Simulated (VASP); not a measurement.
Crystal: H2CI2.

```
H C I
1.0
     0.00000    6.60827    2.59495
     4.14237    0.00000    2.59495
     4.14237    6.60827    0.00000
H C I
2 1 2
Cartesian
  5.0571 6.6083 4.5691
  3.2276 6.6083 4.5691
  4.1424 6.6083 5.1831
  4.1424 8.4285 1.1848
  4.1424 4.7880 1.1848
```

- Program: VASP 6.6.1
- Task: relaxation of shape and atoms at fixed volume
- Functional: PBE
- Potentials or basis: VASP PAW PBE potentials, release 64 (H, C, I)
- Cutoff: 600 eV
- k mesh: 6 × 6 × 6
- Occupations: gaussian, width 0.02 eV
- Spin: no spin polarisation

At the start: pressure -0.9 GPa; volume 28.41 Å³/atom.

Q: Where does the relaxation end?

A: Over 11 steps the energy falls by 2.1 meV/atom; space group Fmm2 (No. 42, to 0.1 Å) before and after.

Step by step:
| step | energy change (eV) | largest force (eV/Å) | pressure (GPa) | volume (Å³) |
| --- | --- | --- | --- | --- |
| 1 | 0.0000 | 0.3327 | -0.87 | 142.07 |
| 2 | -0.0083 | 0.3552 | -0.06 | 142.07 |
| 3 | -0.0087 | 0.2744 | -0.20 | 142.07 |
| 4 | -0.0078 | 0.3072 | 0.04 | 142.07 |
| 5 | -0.0103 | 0.0203 | -0.09 | 142.07 |
| 6 | -0.0103 | 0.0235 | -0.10 | 142.07 |
| 7 | -0.0103 | 0.0139 | -0.11 | 142.07 |
| 8 | -0.0104 | 0.0158 | -0.12 | 142.07 |
| 9 | -0.0104 | 0.0134 | -0.10 | 142.07 |
| 10 | -0.0104 | 0.0142 | -0.09 | 142.07 |
| 11 | -0.0104 | 0.0077 | -0.09 | 142.07 |

Final structure:
```yaml
crystal:
  lattice:
    - [0.00000, 6.58411, 2.59341]
    - [4.16004, 0.00000, 2.59341]
    - [4.16004, 6.58411, 0.00000]
  atoms:
    - { symbol: H, position: [0.77325, 0.99092, 0.22675] }
    - { symbol: H, position: [0.99092, 0.77325, 0.00908] }
    - { symbol: C, position: [0.99948, 0.99948, 0.00052] }
    - { symbol: I, position: [0.36315, 0.08922, 0.91078] }
    - { symbol: I, position: [0.08922, 0.36315, 0.63685] }
```

Caveat: this functional lacks dispersion, which holds the molecules together, so the pressure and a relaxed volume are unreliable.

Timing: the PBE cell relaxation behind this (5 atoms in its input) needed 5.5 min of wall time on one MPI rank of Intel Xeon 6975P-C (Granite Rapids). Command: `mpirun -np 1 vasp_std > vasp.out`. The host was shared with other jobs, which can slow a run.
